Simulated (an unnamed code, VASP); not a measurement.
# One calculation of ZrC, two programs

Contents of INCAR:

```
SYSTEM = ZrC
PREC = Accurate ; ENCUT = 600
EDIFF = 1E-7 ; ISMEAR = 0
SIGMA = 0.1 ; LREAL = .FALSE.
LASPH = .TRUE. ; NELM = 120
ALGO = Normal ; ISIF = 3
LWAVE = .FALSE. ; LCHARG = .FALSE.
GGA = PE ; IBRION = 2
NSW = 100 ; EDIFFG = -0.002
GGA_COMPAT = .FALSE. ; NELMIN = 4
```

File KPOINTS:

```
regular mesh
0
G
  16 16 16
  0 0 0
```

POSCAR

```
ZrC
1.0
    0.0000000000      2.3502110000      2.3502110000
    2.3502110000      0.0000000000      2.3502110000
    2.3502110000      2.3502110000      0.0000000000
Zr C
1 1
Direct
    0.5000000000      0.5000000000      0.5000000000
    0.0000000000      0.0000000000      0.0000000000
```

Input for the unnamed code:

```yaml
crystal:
  lattice:
    - [0.0, 2.350211, 2.350211]
    - [2.350211, 0.0, 2.350211]
    - [2.350211, 2.350211, 0.0]
  atoms:
    - { symbol: Zr, position: [0.5, 0.5, 0.5] }
    - { symbol: C, position: [0.0, 0.0, 0.0] }
basis:
  ecutwfc: 420
kpoints:
  mp_grid: { grid: [16, 16, 16] }
hamiltonian:
  xc: pbe
  pseudopotentials: { kind: paw, paw: { folder: soft_1 } }
scf:
  occupations: { method: gaussian, width: 0.1 }
output:
  forces: true
  stress: true
  eigenvalues: true
relax:
  adjacent_minimum: "off"
  f_tol: 0.002
  max_steps: 80
  cell: { stress_tol: 0.02 }
```

Alike in both runs: task relaxation of cell and atoms; functional PBE; k mesh 16 × 16 × 16; occupations gaussian, width 0.1 eV; no spin polarisation.

```csv
,VASP,unnamed code
version,VASP 6.6.1,unnamed code
potentials or method,"VASP PAW PBE potentials, release 64 (Zr_sv, C)","scalar-relativistic, plane waves, PAW"
plane-wave cutoff (eV),600,420
valence electrons in the cell,16,16
```

```tsv
	VASP	unnamed code	unnamed code less VASP
gap on the k mesh at the Fermi level, each at its own relaxed structure (eV)	none	none	-
relaxed volume (Å³/atom)	13.06	13.05	-0.005
relaxed length of the cell vector where the two differ most in proportion (Å)	3.330	3.330	-0.0005
```

A gap of «none» marks a metal or a gap that the smearing closes.

Time and hardware:

|  | unnamed code | VASP |
| --- | --- | --- |
| wall time | 3.9 s | not given |
| run on | 2 threads | 1 core |
| processor | Intel Xeon 6975P-C (Granite Rapids) | Intel Xeon 8259CL |
| launch command | `dft run input.yaml --threads 2 --pin off --max-ram 5120MiB --backend cpu --events-out ev --progress --plain --runs-dir out` | `mpirun -np 1 vasp_std > vasp.out` |

Each time is that of a single run on a shared host, so it is rough. The unnamed code's time covers its whole relaxation, of 4 steps. The unnamed code was a development build.
